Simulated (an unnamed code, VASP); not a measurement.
**ZrS in VASP and in the unnamed code**

```
CELL_PARAMETERS angstrom
0.00000 2.62500 2.62500
2.62500 0.00000 2.62500
2.62500 2.62500 0.00000
ATOMIC_POSITIONS crystal
Zr 0.00000 0.00000 0.00000
S 0.50000 0.50000 0.50000
```

Alike in both runs: task relaxation of cell and atoms; functional r2SCAN; k mesh 1 × 1 × 1; occupations gaussian, width 0.1 eV; no spin polarisation.

```csv
,VASP,unnamed code
version,VASP 6.6.1,unnamed code
potentials or method,"VASP PAW PBE potentials, release 64 (Zr_sv, S), cutoff 600 eV","scalar-relativistic, plane waves, PAW"
valence electrons in the cell,18,18
```

VASP gave:

| Item | Value |
| --- | --- |
| relaxed volume (Å³/atom) | 29.53 |
| relaxed cell length with the largest relative difference (Å) | 4.371 |

Estimate the unnamed code's values.

relaxed volume (Å³/atom): 29.55; relaxed cell length with the largest relative difference (Å): 4.372.

VASP's potentials were made for PBE, not for r2SCAN.

The k mesh is coarse, so the values compare programs but aren't converged. Noted on VASP's run: the volume moved by over 15 %.

How long it took:

|  | VASP | unnamed code |
| --- | --- | --- |
| wall time | not given | 11 s |
| run on | 1 core | 1 thread |
| processor | Intel Xeon 8259CL | Arm Neoverse V1 |
| launch command | `mpirun -np 1 vasp_gam > vasp.out` | `dft run input.yaml --threads 1 --pin off --max-ram 2560MiB --backend cpu --events-out ev --progress --plain --runs-dir out` |

Each time is that of a single run on a host shared with other jobs, which can slow it. The unnamed code's time covers its whole relaxation, of 7 steps. The unnamed code was a development build. These times show the scale of the cost.
